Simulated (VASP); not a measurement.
A run of VASP 6.6.1 is set up as follows.

File INCAR:

```
ALGO = Normal ; EDIFF = 1E-6
ENCUT = 500 ; GGA = PE
GGA_COMPAT = F ; ISIF = 2
ISMEAR = 0 ; LASPH = T
LCHARG = F ; LREAL = F
LWAVE = F ; NBANDS = 34
NELM = 120 ; PREC = Accurate
SIGMA = 0.2
```

Contents of KPOINTS:

```
k-points
0
Gamma
  4 4 4
```

File POSCAR:

```
RbAg4
1.0
   -3.4988270551      3.4988270551      3.4988270551
    3.4988270551     -3.4988270551      3.4988270551
    3.4988270551      3.4988270551     -3.4988270551
Rb Ag
1 4
Direct
    0.0000000000      0.0000000000      0.0000000000
    0.5000000000      0.5000000000      0.5000000000
    0.0000000000      0.0000000000      0.5000000000
    0.0000000000      0.5000000000      0.0000000000
    0.5000000000      0.0000000000      0.0000000000
```

Potentials or basis: VASP PAW PBE potentials, release 64 (Rb_sv, Ag).

Command:

```bash
$ cat potpaw_PBE.64/Rb_sv/POTCAR potpaw_PBE.64/Ag/POTCAR > POTCAR
$ mpirun -np 1 vasp_std > vasp.out
```

Q: What does it give for the band gap on the k mesh?

A: Zero (an odd number of electrons rules out a gap without spin polarisation).

Q: Estimate the pressure.

A: 0.3 GPa.

Time and hardware: the PBE single point behind this (5 atoms in its input) took 46 s on one MPI rank of Intel Xeon 8481C. The host was shared, so the time is rough.
